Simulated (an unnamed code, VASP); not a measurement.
**Zr in VASP and in the unnamed code**

File INCAR:

```
SYSTEM = Zr
PREC = Accurate
ENCUT = 520
EDIFF = 1E-7
ISMEAR = -1
SIGMA = 0.1
LREAL = .FALSE.
LASPH = .TRUE.
NELM = 80
ALGO = Normal
ISIF = 2
LWAVE = .FALSE.
LCHARG = .FALSE.
NBANDS = 19
```

The input KPOINTS:

```
regular mesh
0
G
  12 12 7
  0 0 0
```

POSCAR

```
Zr
1.0
    3.1439658570      0.0000000000      0.0000000000
   -1.5719829285      2.7227543008      0.0000000000
    0.0000000000      0.0000000000      5.0894642375
Zr
2
Direct
    0.3333333333      0.6666666667      0.2500000000
    0.6666666667      0.3333333333      0.7500000000
```

Input for the unnamed code:

```yaml
crystal:
  lattice:
    - [3.143965857, 0.0, 0.0]
    - [-1.5719829285, 2.7227543008, 0.0]
    - [0.0, 0.0, 5.0894642375]
  atoms:
    - { symbol: Zr, position: [0.3333333333, 0.6666666667, 0.25] }
    - { symbol: Zr, position: [0.6666666667, 0.3333333333, 0.75] }
hamiltonian:
  xc: lda
  pseudopotentials:
    kind: paw
    paw:
      Zr: "pseudopotentials/Zr.paw"
basis:
  ecutwfc: 420
  fft_grid_basis: typed
kpoints:
  mp_grid: { grid: [12, 12, 7], shift: [0, 0, 0] }
magnetization:
  spin_polarized: false
scf:
  occupations: { method: fermi_dirac, width: 0.1 }
  lower_state_search: "off"
output:
  stress: true
```

Alike in both runs: task single point; functional LDA; k mesh 12 × 12 × 7; occupations fermi-dirac, width 0.1 eV; no spin polarisation.

```csv
,VASP,unnamed code
version,VASP 6.6.1,unnamed code
potentials or method,"VASP PAW LDA potentials, release 64 (Zr_sv), cutoff 520 eV","plane waves (420 eV) with PAW, scalar-relativistic"
valence electrons in the cell,24,24
```

```csv
,VASP,unnamed code,unnamed code less VASP
pressure (GPa),0.2,0.1,-0.10
"traceless stress, the component that is largest in VASP (GPa)",0.07,0.03,-0.036
```

LDA's correlation is that of Perdew and Zunger in VASP and of Perdew and Wang (1992) in the unnamed code.

Cost of the runs:

|  | VASP | unnamed code |
| --- | --- | --- |
| wall time | not given | 1.2 s |
| run on | 1 core | 2 threads |
| processor | AMD EPYC 7R13 (Zen 3) | Arm Neoverse V2 |
| launch command | `mpirun -np 1 vasp_std > vasp.out` | `dft run input.yaml --threads 2 --pin off --max-ram 5120MiB --backend cpu --events-out ev --progress --plain --runs-dir out` |

Each run was timed once on a shared host, so it is rough. A time includes anything else that the run computed. The unnamed code was a development build. These times show the scale of the cost.
